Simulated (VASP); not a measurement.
Wanted: the native input for a VASP 6.6.1 run.

```
Task                   : single point
Functional             : PBE
Potentials or basis    : VASP PAW PBE potentials, release 64 (Re)
Cutoff                 : 520 eV
k mesh                 : 9 × 9 × 4
Occupations            : gaussian, width 0.1 eV
Spin                   : no spin polarisation
Dipole correction      : no
Further INCAR settings : ALGO = Normal; EDIFF = 1e-07; NBANDS = 14
```

The structure of Re lies in POSCAR:

```
Re
1.0
    2.7999841138      0.0000000000      0.0000000000
   -1.3999920569      2.4248573728      0.0000000000
    0.0000000000      0.0000000000      4.4254529685
Re
2
Direct
    0.3333333333      0.6666666667      0.2500000000
    0.6666666667      0.3333333333      0.7500000000
```

One way to write it, as run:

INCAR

```
SYSTEM = Re
ALGO     = Normal         ! electronic algorithm
EDIFF    = 1E-7           ! SCF threshold, eV
ENCUT    = 520            ! plane-wave cutoff, eV
GGA      = PE             ! functional
ISIF     = 2              ! what is computed and relaxed
ISMEAR   = 0              ! smearing method
LASPH    = .True.         ! aspherical terms in the spheres
LCHARG   = .False.        ! write CHGCAR
LREAL    = .False.        ! projectors in reciprocal space
LWAVE    = .False.        ! write WAVECAR
NBANDS   = 14             ! bands
NELM     = 100            ! most SCF steps
PREC     = Accurate       ! precision mode
SIGMA    = 0.1            ! smearing width, eV
```

KPOINTS

```
k-points
0
Gamma
  9 9 4
  0 0 0
```

Potentials or basis: VASP PAW PBE potentials, release 64 (Re).

Command:

```sh
$ cat potpaw_PBE.64/Re/POTCAR > POTCAR
$ mpirun -np 1 vasp_std > vasp.out
```

It gave:

```
Pressure               : -2.2 GPa
Band gap on the k mesh : zero (bands 7 and 8 overlap by 2.76 eV)
```

Caveat: the stress differs along the axes, from -6 to 5 GPa; spin-orbit coupling is left out, which moves the levels of the heavy elements.

Wall time 7.5 s on 1 thread of Intel(R) Xeon(R) 6975P-C (Granite Rapids) (shared host), peak memory 0.16 GiB.
